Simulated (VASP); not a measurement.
# ScSiS3: relaxation of cell and atoms with PBE

Crystal: ScSiS3.

```
CELL_PARAMETERS angstrom
4.51436 0.00000 0.00000
0.00000 4.51436 0.00000
0.00000 0.00000 4.51436
ATOMIC_POSITIONS crystal
Sc 0.50000 0.50000 0.50000
Si 0.00000 0.00000 0.00000
S 0.00000 0.00000 0.50000
S 0.00000 0.50000 0.00000
S 0.50000 0.00000 0.00000
```

The cell was generated, and may not be a known phase.

- Program: VASP 6.6.1
- Task: relaxation of cell and atoms
- Functional: PBE
- Potentials or basis: VASP PAW PBE potentials, release 64 (Sc_sv, Si, S)
- Cutoff: 500 eV
- k mesh: 8 × 8 × 8
- Occupations: gaussian, width 0.1 eV
- Spin: no spin polarisation
- Dipole correction: no
- Further INCAR settings: ALGO = Normal; EDIFF = 1e-07; IBRION = 2; EDIFFG = -0.01; NSW = 100; ISIF = 3

```
Relaxed volume                        : 18.47 Å³/atom
Relaxed cell                          : a = 4.520 Å, b = 4.520 Å, c = 4.520 Å, α = 90.00°, β = 90.00°, γ = 90.00°
Space group after relaxing (to 0.1 Å) : Pm-3m (No. 221)
Energy gained by relaxing             : 0.1 meV/atom
Ionic steps                           : 3
Pressure after relaxing               : 0.0 GPa
Band gap on the k mesh                : zero (an odd number of electrons rules out a gap without spin polarisation)
```

Step by step:
```csv
step,energy change (eV),largest force (eV/Å),pressure (GPa),volume (Å³)
1,0.0000,0.0000,0.32,92.00
2,-0.0003,0.0000,-0.14,92.50
3,-0.0003,0.0000,0.00,92.34
```

Final structure:
```
CELL_PARAMETERS angstrom
4.51994 0.00000 0.00000
0.00000 4.51994 0.00000
0.00000 0.00000 4.51994
ATOMIC_POSITIONS crystal
Sc 0.50000 0.50000 0.50000
Si 0.00000 0.00000 0.00000
S 0.00000 0.00000 0.50000
S 0.00000 0.50000 0.00000
S 0.50000 0.00000 0.00000
```

Levels at points of the mesh, in eV from the Fermi level:
| k point | band 13 | band 14 | band 15 | band 16 | band 17 | band 18 | band 19 | band 20 |
| --- | --- | --- | --- | --- | --- | --- | --- | --- |
| (0.00, 0.00, 0.00) | -1.81 | -1.81 | -1.51 | -1.51 | -1.51 | 0.03 | 0.03 | 0.16 |
| (0.50, 0.00, 0.00) | -3.20 | -3.15 | -2.00 | -2.00 | 0.34 | 0.44 | 0.88 | 1.47 |
| (0.50, 0.50, 0.00) | -3.09 | -3.09 | -2.34 | -0.54 | 0.42 | 0.60 | 1.44 | 1.51 |
| (0.50, 0.50, 0.50) | -2.28 | -0.03 | -0.03 | -0.03 | 0.57 | 0.57 | 0.57 | 0.68 |

Wall time 2.9 min on 1 thread of Intel Xeon 8481C (shared host), peak memory 0.25 GiB.

Caveat: the highest band is partly filled, so the run has too few bands; an odd number of electrons without spin polarisation forces a metal; a magnetic or distorted state may lie lower.
